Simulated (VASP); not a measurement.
Si2Ge:

```
CELL_PARAMETERS angstrom
0.00000 3.80155 3.80155
3.80155 0.00000 3.80155
3.80155 3.80155 0.00000
ATOMIC_POSITIONS crystal
Si 0.61085 0.61085 0.61085
Si 0.61085 0.61085 0.16746
Si 0.61085 0.16746 0.61085
Si 0.16746 0.61085 0.61085
Ge 0.00000 0.00000 0.00000
Ge 0.25000 0.25000 0.25000
```

The cell was generated, and may not be a known phase.

```yaml
Program: VASP 6.6.1
Task: relaxation of cell and atoms
Functional: PBE
Potentials_or_basis: VASP PAW PBE potentials, release 64 (Si, Ge_d)
Cutoff: 500 eV
k_mesh: 4 × 4 × 4
Occupations: gaussian, width 0.2 eV
Spin: no spin polarisation
```

At the start: pressure -1.0 GPa; volume 18.31 Å³/atom.

Question: Where does the relaxation end?

Answer: Over 8 steps the energy falls by 149.8 meV/atom and the volume is 16.43 Å³/atom (-10.3 %); space group F-43m (No. 216, to 0.1 Å) before, Fd-3m (No. 227, to 0.1 Å).

Step by step:
```tsv
step	energy change (eV)	largest force (eV/Å)	pressure (GPa)	volume (Å³)
1	0.0000	2.1385	-0.99	109.88
2	-0.5950	0.7745	-4.48	108.10
3	-0.7599	0.0998	-4.93	106.86
4	-0.7705	0.1489	-4.70	106.43
5	-0.8388	0.6347	2.00	96.63
6	-0.8687	0.4289	-0.75	99.88
7	-0.8971	0.1060	-0.16	98.88
8	-0.8988	0.0036	0.02	98.59
```

Final structure:
```cif
data_structure
_symmetry_space_group_name_H-M 'P 1'
_symmetry_Int_Tables_number 1
_cell_length_a 5.1853
_cell_length_b 5.1853
_cell_length_c 5.1853
_cell_angle_alpha 60.000
_cell_angle_beta 60.000
_cell_angle_gamma 60.000
_cell_volume 98.59
loop_
_atom_site_label
_atom_site_type_symbol
_atom_site_fract_x
_atom_site_fract_y
_atom_site_fract_z
_atom_site_occupancy
Si1 Si 0.62502 0.62502 0.62502 1
Si2 Si 0.62502 0.62502 0.12494 1
Si3 Si 0.62502 0.12494 0.62502 1
Si4 Si 0.12494 0.62502 0.62502 1
Ge1 Ge 0.00000 0.00000 0.00000 1
Ge2 Ge 0.25000 0.25000 0.25000 1
```

Cost: the PBE cell relaxation behind this (6 atoms in its input) needed 1.7 min of wall time on one MPI rank of Intel Xeon (Emerald Rapids). The command was `mpirun -np 1 vasp_std > vasp.out`. The host was shared with other jobs.
